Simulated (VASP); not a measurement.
# Sn2Ge (Fm-3m) in VASP: notebook

Sn2Ge is run at these levels: PBE; tasks: single point, relaxation of cell and atoms.

Program: VASP 6.6.1. These are calculated values, not measurements. Logs are shortened: lines on timing, memory, paths and dates and some standing lists are left out, and cuts for length are marked.

### Step 1. The cell of the first run

The structure is cubic, space group Fm-3m (No. 225). The conventional cell has a = 7.007 Å, b = 7.007 Å, c = 7.007 Å, α = 90.00°, β = 90.00°, γ = 90.00°. Within 4.0 Å of Sn (site symmetry -43m) lie 4 Ge at 3.03 Å and 6 Sn at 3.50 Å. Ge (site symmetry m-3m) has 8 Sn at 3.03 Å within 4.0 Å.

### Step 2. Single point, PBE

Contents of INCAR:

```
PREC = Accurate
ENCUT = 500
EDIFF = 1E-6
ISMEAR = 0
SIGMA = 0.2
LREAL = F
LASPH = T
NELM = 120
ALGO = Normal
ISIF = 2
LWAVE = F
LCHARG = F
GGA = PE
NBANDS = 28
GGA_COMPAT = F
```

Contents of KPOINTS:

```
regular mesh
0
Gamma
  5 5 5
```

Contents of POSCAR:

```
Sn2Ge
1.0
    0.0000000000      3.5034572221      3.5034572221
    3.5034572221      0.0000000000      3.5034572221
    3.5034572221      3.5034572221      0.0000000000
Sn Ge
2 1
Direct
    0.2500000000      0.2500000000      0.2500000000
    0.7500000000      0.7500000000      0.7500000000
    0.0000000000      0.0000000000      0.0000000000
```

Potentials or basis: VASP PAW PBE potentials, release 64 (Sn_d, Ge_d).

Command:

```bash
$ cat potpaw_PBE.64/Sn_d/POTCAR potpaw_PBE.64/Ge_d/POTCAR > POTCAR
$ mpirun -np 1 vasp_std > vasp.out
```

OUTCAR:

```text
PREC = Accurate
   ENCUT = 500
   EDIFF = 1E-6
   ISMEAR = 0
   LREAL = F
   LASPH = T
   NELM = 120
   ISIF = 2
   GGA = PE

 ion  position               nearest neighbor table
   1  0.250  0.250  0.250-   3 3.03   3 3.03   3 3.03   3 3.03   2 3.50   2 3.50   2 3.50   2 3.50
                             2 3.50   2 3.50
   2  0.750  0.750  0.750-   3 3.03   3 3.03   3 3.03   3 3.03   1 3.50   1 3.50   1 3.50   1 3.50
                             1 3.50   1 3.50
   3  0.000  0.000  0.000-   1 3.03   2 3.03   2 3.03   2 3.03   2 3.03   1 3.03   1 3.03   1 3.03

  LATTYP: Found a face centered cubic cell.
 ALAT       =     7.0069144442

  Lattice vectors:

 A1 = (   0.0000000000,   3.5034572221,   3.5034572221)
 A2 = (   3.5034572221,   0.0000000000,   3.5034572221)
 A3 = (   3.5034572221,   3.5034572221,   0.0000000000)

Analysis of symmetry for initial positions (statically):
=====================================================================
 Subroutine PRICEL returns:
 Original cell was already a primitive cell.

 Routine SETGRP: Setting up the symmetry group for a
 face centered cubic supercell.

 Subroutine GETGRP returns: Found 48 space group operations
 (whereof 48 operations were pure point group operations)
 out of a pool of 48 trial point group operations.

The static configuration has the point symmetry O_h .

Analysis of symmetry for dynamics (positions and initial velocities):
=====================================================================
 Subroutine PRICEL returns:
 Original cell was already a primitive cell.

 Routine SETGRP: Setting up the symmetry group for a
 face centered cubic supercell.

 Subroutine GETGRP returns: Found 48 space group operations
 (whereof 48 operations were pure point group operations)
 out of a pool of 48 trial point group operations.

The dynamic configuration has the point symmetry O_h .

 Subroutine INISYM returns: Found 48 space group operations
 (whereof 48 operations are pure point group operations),
 and found     1 'primitive' translations

----------------------------------------------------------------------------------------

                                     Primitive cell

  volume of cell :      86.0044

  direct lattice vectors                    reciprocal lattice vectors
     0.000000000  3.503457222  3.503457222    -0.142716171  0.142716171  0.142716171
     3.503457222  0.000000000  3.503457222     0.142716171 -0.142716171  0.142716171
     3.503457222  3.503457222  0.000000000     0.142716171  0.142716171 -0.142716171

  length of vectors
     4.954636719  4.954636719  4.954636719     0.247191659  0.247191659  0.247191659

  position of ions in fractional coordinates (direct lattice)
     0.250000000  0.250000000  0.250000000
     0.750000000  0.750000000  0.750000000
     0.000000000  0.000000000  0.000000000

  ion indices of the primitive-cell ions
   primitive index   ion index
                 1           1
                 2           2
                 3           3

----------------------------------------------------------------------------------------

 KPOINTS: regular mesh

Automatic generation of k-mesh.
 Grid dimensions read from file:
 generate k-points for:    5    5    5

 Generating k-lattice:

  Cartesian coordinates                     Fractional coordinates (reciprocal lattice)
    -0.028543234  0.028543234  0.028543234     0.200000000  0.000000000  0.000000000
     0.028543234 -0.028543234  0.028543234     0.000000000  0.200000000  0.000000000
     0.028543234  0.028543234 -0.028543234     0.000000000  0.000000000  0.200000000

  Length of vectors
     0.049438332  0.049438332  0.049438332

  Shift w.r.t. Gamma in fractional coordinates (k-lattice)
     0.000000000  0.000000000  0.000000000

 Subroutine IBZKPT returns following result:
 ===========================================

 Found     10 irreducible k-points:

 Following reciprocal coordinates:
            Coordinates               Weight
  0.000000  0.000000  0.000000      1.000000
  0.200000  0.000000  0.000000      8.000000
  0.400000  0.000000  0.000000      8.000000
  0.200000  0.200000  0.000000      6.000000
  0.400000  0.200000  0.000000     24.000000
 -0.400000  0.200000  0.000000     24.000000
 -0.200000  0.200000  0.000000     12.000000
  0.400000  0.400000  0.000000      6.000000
 -0.400000  0.400000  0.000000     12.000000
 -0.400000  0.400000  0.200000     24.000000
   k-points           NKPTS =     10   k-points in BZ     NKDIM =     10   number of bands    NBANDS=     28
   number of dos      NEDOS =    301   number of ions     NIONS =      3
   total plane-waves  NPLWV =  46656
   dimension x,y,z NGX =    36 NGY =   36 NGZ =   36
   dimension x,y,z NGXF=    72 NGYF=   72 NGZF=   72
   ions per type =               2   1
   NGX,Y,Z   is equivalent  to a cutoff of  12.08, 12.08, 12.08 a.u.
   NGXF,Y,Z  is equivalent  to a cutoff of  24.16, 24.16, 24.16 a.u.
 SYSTEM =  unknown system
   PREC   = accura    normal or accurate (medium, high low for compatibility)
   ISTART =      0    job   : 0-new  1-cont  2-samecut
   ICHARG =      2    charge: 1-file 2-atom 10-const
   ISPIN  =      1    spin polarized calculation?
   LNONCOLLINEAR =      F non collinear calculations
   LSORBIT =      F    spin-orbit coupling
   LASPH  =      T    aspherical Exc in radial PAW
   ENCUT  =  500.0 eV  36.75 Ry    6.06 a.u.   9.03  9.03  9.03*2*pi/ulx,y,z
   NELM   =    120;   NELMIN=  2; NELMDL= -5     # of ELM steps
   EDIFF  = 0.1E-05   stopping-criterion for ELM
   LREAL  =      F    real-space projection
   EDIFFG = 0.1E-04   stopping-criterion for IOM
   NSW    =      0    number of steps for IOM
   IBRION =     -1    ionic relax: 0-MD 1-quasi-New 2-CG
   NFREE  =      0    steps in history (QN), initial steepest desc. (CG)
   ISIF   =      2    stress and relaxation
   ISYM   =      2    0-nonsym 1-usesym 2-fastsym
   POTIM  = 0.5000    time-step for ionic-motion
   TEBEG  =    0.0;   TEEND  =   0.0 temperature during run
   PSTRESS=    0.0 pullay stress
   NELECT =      42.0000    total number of electrons
   NUPDOWN=      -1.0000    fix difference up-down
   EMIN   =  10.00;   EMAX   =-10.00  energy-range for DOS
   EFERMI =   0.00;   METHOD = LEGACY
   ISMEAR =     0;   SIGMA  =   0.20  broadening in eV -4-tet -1-fermi 0-gaus
   EFERMI_NEDOS =   21; number of points for ismear=-14 and -15
   IALGO  =     38    algorithm
   IMIX   =      4    mixing-type and parameters
     AMIX     =   0.40;   BMIX     =  1.00
     AMIX_MAG =   1.60;   BMIX_MAG =  1.00
  volume/ion in A,a.u.               =      28.67       193.46
  Fermi-wavevector in a.u.,A,eV,Ry     =   1.289193  2.436221 22.613119  1.662017
  Thomas-Fermi vector in A             =   2.421100
   LORBIT       =      0    0 simple, 1 ext, 2 COOP (PROOUT), +10 PAW based schemes
   GGA     = PE    functional components
   LHFCALC =     F    Hartree Fock is set to
   AEXX    =    0.0000 exact exchange contribution
   IVDW    =     0    specifies the selected vdW correction
   LEPSILON=     F    determine dielectric tensor
   LRPA    =     F    only Hartree local field effects (RPA)
 non-spin polarized calculation
 Gauss-broadening in eV      SIGMA  =   0.20
  energy-cutoff  :      500.00
  volume of cell :       86.00
 maximum number of plane-waves:      2199
   NGX = 19   NGY = 19   NGZ = 19

 number of electron      42.0000004 magnetization

 Free energy of the ion-electron system (eV)
  ---------------------------------------------------
  ext. energy  EPLUGINS =         0.00000000
  ---------------------------------------------------
  free energy    TOTEN  =       -11.56988526 eV

  energy without entropy =      -11.51668191  energy(sigma->0) =      -11.54328358

 E-fermi :   5.9244     XC(G=0):  -9.6662

 val. band max:        5.8420515550   @ k =   0.2000   0.2000   0.0000
 cond. band min:       6.0072072335   @ k =   0.2000   0.0000   0.0000
 fundamental gap:      0.1651556784
 Fermi energy:         5.9243876671

 k-point     1 :       0.0000    0.0000    0.0000
  band No.  band energies     occupation
      1     -18.3994      2.00000
      2     -18.3994      2.00000
      3     -18.3994      2.00000
      4     -18.3900      2.00000
      5     -18.3900      2.00000
      6     -15.5295      2.00000
[... 20 lines left out ...]
     27       9.6105      0.00000
     28      11.5412      0.00000

 k-point     2 :       0.2000    0.0000    0.0000
  band No.  band energies     occupation
      1     -18.3995      2.00000
      2     -18.3995      2.00000
      3     -18.3994      2.00000
      4     -18.3898      2.00000
      5     -18.3898      2.00000
      6     -15.5153      2.00000
[... 20 lines left out ...]
     27       9.5154      0.00000
     28      13.2900      0.00000

 k-point     3 :       0.4000    0.0000    0.0000
  band No.  band energies     occupation
      1     -18.3995      2.00000
      2     -18.3995      2.00000
      3     -18.3993      2.00000
      4     -18.3896      2.00000
      5     -18.3896      2.00000
      6     -15.4773      2.00000
[... 20 lines left out ...]
     27      11.1907      0.00000
     28      13.5246      0.00000

 k-point     4 :       0.2000    0.2000    0.0000
  band No.  band energies     occupation
      1     -18.3995      2.00000
      2     -18.3995      2.00000
      3     -18.3994      2.00000
      4     -18.3899      2.00000
      5     -18.3897      2.00000
      6     -15.5283      2.00000
[... 144 lines left out ...]
     27      11.5279      0.00000
     28      12.9810      0.00000

 k-point     9 :      -0.4000    0.4000    0.0000
  band No.  band energies     occupation
      1     -18.3995      2.00000
      2     -18.3995      2.00000
      3     -18.3995      2.00000
      4     -18.3897      2.00000
      5     -18.3891      2.00000
      6     -15.5118      2.00000
[... 20 lines left out ...]
     27      11.7628      0.00000
     28      13.4510      0.00000

 k-point    10 :      -0.4000    0.4000    0.2000
  band No.  band energies     occupation
      1     -18.3995      2.00000
      2     -18.3995      2.00000
      3     -18.3994      2.00000
      4     -18.3896      2.00000
      5     -18.3892      2.00000
      6     -15.5040      2.00000
[... 20 lines left out ...]
     27      12.0763      0.00000
     28      13.2316      0.00000

------------------------ aborting loop because EDIFF is reached ----------------------------------------

  FORCE on cell =-STRESS in cart. coord.  units (eV):
  Direction    XX          YY          ZZ          XY          YZ          ZX
  --------------------------------------------------------------------------------------
  -------------------------------------------------------------------------------------
  Total        0.3031219      0.3031219      0.3031219      0.0000000     -0.0000000     -0.0000000
  in kB        5.6468658      5.6468658      5.6468658      0.0000000     -0.0000000     -0.0000000
  external PRESSURE =       5.6468658 kB  Pullay stress =       0.0000000 kB

 VOLUME and BASIS-vectors are now :
 -----------------------------------------------------------------------------
  energy-cutoff  :      500.00
  volume of cell :       86.00
      direct lattice vectors                 reciprocal lattice vectors
     0.000000000  3.503457222  3.503457222    -0.142716171  0.142716171  0.142716171
     3.503457222  0.000000000  3.503457222     0.142716171 -0.142716171  0.142716171
     3.503457222  3.503457222  0.000000000     0.142716171  0.142716171 -0.142716171

 POSITION                                       TOTAL-FORCE (eV/Angst)
 -----------------------------------------------------------------------------------
      1.75173      1.75173      1.75173        -0.000000     -0.000000     -0.000000
      5.25519      5.25519      5.25519         0.000000      0.000000      0.000000
      0.00000      0.00000      0.00000         0.000000      0.000000      0.000000
 -----------------------------------------------------------------------------------
    total drift:                                0.000000      0.000000      0.000000

  FREE ENERGIE OF THE ION-ELECTRON SYSTEM (eV)
  ---------------------------------------------------
  free  energy   TOTEN  =       -11.5698852587 eV

  energy  without entropy=      -11.5166819069  energy(sigma->0) =      -11.54328358
```

It took 43 s on 1 thread of Intel Xeon 8481C, shared host; peak memory 0.21 GiB.

What came out:

- Free energy: -11.5699 eV
- Pressure: 0.6 GPa
- Band gap on the k mesh: zero (bands 21 and 22 overlap by 0.81 eV)

Levels at points of the mesh, in eV from the Fermi level:
```
           k point  band 18  band 19  band 20  band 21  band 22  band 23  band 24  band 25
(0.00, 0.00, 0.00)    -3.55    -0.80    -0.80    -0.80    -0.72    -0.72    -0.72     3.69
```

Caveat: spin-orbit coupling is left out, which moves the levels of the heavy elements.

### Step 3. Relaxation of cell and atoms, PBE

This run uses another cell than the first one, of 31.81 Å³/atom.

Contents of INCAR:

```
SYSTEM = Sn2Ge
PREC     = Accurate       ! precision mode
ENCUT    = 500            ! plane-wave cutoff, eV
EDIFF    = 1E-7           ! SCF threshold, eV
ISMEAR   = 0              ! smearing method
SIGMA    = 0.2            ! smearing width, eV
LREAL    = .FALSE.        ! projectors in reciprocal space
LASPH    = .TRUE.         ! aspherical terms in the spheres
NELM     = 120            ! most SCF steps
ALGO     = Normal         ! electronic algorithm
ISIF     = 3              ! what is computed and relaxed
LWAVE    = .FALSE.        ! write WAVECAR
LCHARG   = .FALSE.        ! write CHGCAR
GGA      = PE             ! functional
IBRION   = 2              ! ionic algorithm
NSW      = 36             ! ionic steps
EDIFFG   = -0.08          ! ionic threshold
GGA_COMPAT= .FALSE.      
NELMIN   = 4
```

Contents of KPOINTS:

```
Automatic mesh
0
G
  5 5 5
  0 0 0
```

Contents of POSCAR:

```
Sn2Ge
1.0
    0.0000000000      3.6268576800      3.6268576800
    3.6268576800      0.0000000000      3.6268576800
    3.6268576800      3.6268576800      0.0000000000
Sn Ge
2 1
Direct
    0.2500000000      0.2500000000      0.2500000000
    0.7500000000      0.7500000000      0.7500000000
    0.0000000000      0.0000000000      0.0000000000
```

Potentials or basis: VASP PAW PBE potentials, release 64 (Sn_d, Ge_d).

Command:

```bash
$ cat potpaw_PBE.64/Sn_d/POTCAR potpaw_PBE.64/Ge_d/POTCAR > POTCAR
$ mpirun -np 1 vasp_std > vasp.out
```

Wall time 1.7 min (1 thread of Intel Xeon (Emerald Rapids), shared host); peak memory 0.25 GiB.

It converged, with:

```
Free energy                           : -11.5749 eV
Relaxed volume                        : 29.12 Å³/atom
Relaxed cell                          : a = 4.980 Å, b = 4.980 Å, c = 4.980 Å, α = 60.00°, β = 60.00°, γ = 60.00°
Space group after relaxing (to 0.1 Å) : Fm-3m (No. 225)
Energy gained by relaxing             : 27.9 meV/atom
Ionic steps                           : 2
Pressure after relaxing               : -0.1 GPa
Band gap on the k mesh                : zero (bands 21 and 22 overlap by 0.78 eV)
```

The path:
```
step  energy change (eV)  largest force (eV/Å)  pressure (GPa)  volume (Å³)
   1              0.0000                0.0000           -3.03        95.42
   2             -0.0837                0.0000           -0.11        87.35
```

Final structure:
```
Sn Ge
1.0
     0.00000    3.52162    3.52162
     3.52162    0.00000    3.52162
     3.52162    3.52162    0.00000
Sn Ge
2 1
Direct
  0.25000 0.25000 0.25000
  0.75000 0.75000 0.75000
  0.00000 0.00000 0.00000
```

Levels at points of the mesh, in eV from the Fermi level:
| k point | band 19 | band 20 | band 21 | band 22 | band 23 | band 24 |
| --- | --- | --- | --- | --- | --- | --- |
| (0.00, 0.00, 0.00) | -0.77 | -0.77 | -0.77 | -0.70 | -0.70 | -0.70 |

Caveat: semilocal functionals underestimate gaps, and a narrow one can read as zero; spin-orbit coupling is left out, which moves the levels of the heavy elements.

The gap in the log of VASP goes by the Fermi energy; the results here count the filled bands.